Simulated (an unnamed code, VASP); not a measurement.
**One calculation of Y, two programs**

```
Y
1.0
     3.60550    0.00000    0.00000
    -1.80275    3.12245    0.00000
     0.00000    0.00000    5.59476
Y
2
Direct
  0.33333 0.66667 0.25000
  0.66667 0.33333 0.75000
```

Alike in both runs: functional PBE; dispersion D3(BJ); k mesh 15 × 15 × 8; occupations gaussian, width 0.1 eV; collinear spin.

The unnamed code relaxed the structure, and its values are those at the end. VASP's run is a single point on that final structure, the one shown.

|  | VASP | unnamed code |
| --- | --- | --- |
| version | VASP 6.6.1 | unnamed code |
| potentials or method | VASP PAW PBE potentials, release 64 (Y_sv) | scalar-relativistic, plane waves, PAW |
| plane-wave cutoff (eV) | 520 | 420 |
| valence electrons in the cell | 22 | 22 |

```csv
,VASP,unnamed code,unnamed code less VASP
gap on the k mesh at the Fermi level (eV),none,none,-
pressure (GPa),-0.1,0.0,+0.14
net moment per atom (μB),0.00,0.00,-0.003
```

A gap of «none» marks a metal or a gap that the smearing closes. The unnamed code's warnings: seeded moment not kept.
